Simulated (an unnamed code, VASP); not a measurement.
**One calculation of HgTe, two programs**

The input INCAR:

```
  PREC = Accurate
  ENCUT = 500
  EDIFF = 1E-6
  ISMEAR = -1
  SIGMA = 0.1
  LREAL = F
  LASPH = T
  NELM = 120
  ALGO = Normal
  ISIF = 2
  LWAVE = F
  LCHARG = T
  GGA = PS
  LELF = T
  LVHAR = T
  NBANDS = 26
  GGA_COMPAT = F
```

File KPOINTS:

```
regular mesh
0
Gamma
  4 4 4
```

POSCAR

```
HgTe
1.0
    2.9925180000     -3.4669290000      0.0000000000
    2.9925180000      3.4669290000      0.0000000000
    0.0000000000      0.0000000000      5.7981570000
Hg Te
2 2
Direct
    0.3430500000      0.6569500000      0.7500000000
    0.6569500000      0.3430500000      0.2500000000
    0.7848090000      0.2151910000      0.7500000000
    0.2151910000      0.7848090000      0.2500000000
```

Input for the unnamed code:

```yaml
crystal:
  lattice:
    a: 5.985036
    b: 6.933858
    c: 5.798157
    alpha: 90.0
    beta: 90.0
    gamma: 90.0
  space_group: 63
  setting:
    hermann_mauguin: Cmcm
  atoms:
    - { symbol: Hg, position: [0.5, 0.15695, 0.75] }
    - { symbol: Te, position: [0.5, 0.715191, 0.75] }
  reduce_to_primitive: true
basis:
  ecutwfc: 462.593566181796
kpoints:
  mp_grid:
    grid: [4, 4, 4]
hamiltonian:
  xc: pbesol
scf:
  occupations:
    method: fermi_dirac
    width: 0.1
output:
  forces: true
  stress: true
```

Alike in both runs: task single point; functional PBEsol; k mesh 4 × 4 × 4; occupations fermi-dirac, width 0.1 eV; no spin polarisation.

|  | VASP | unnamed code |
| --- | --- | --- |
| version | VASP 6.6.1 | unnamed code |
| potentials or method | VASP PAW PBE potentials, release 64 (Hg, Te), cutoff 500 eV | plane waves, PAW |
| valence electrons in the cell | 36 | 72 |

VASP gave:

```
pressure (GPa)                                                : -3.1
traceless stress, the component that is largest in VASP (GPa) : 0.85
rms of the force components (eV/Å)                            : 0.056
```

Task: What did the unnamed code give for the same quantities?

Result: Pressure (GPa): -3.2; traceless stress, the component that is largest in VASP (GPa): 0.88; rms of the force components (eV/Å): 0.062.

VASP's potentials were made for PBE, not for PBEsol. Atom by atom the forces differ by 0.006 eV/Å (rms over components). With one functional, cell and mesh, what is left measures potentials, basis and numerics. VASP's potentials hold 36 valence electrons a cell and the unnamed code's 72, so a difference there can come from the potentials and not from the codes.

Neither program's run includes spin-orbit coupling.
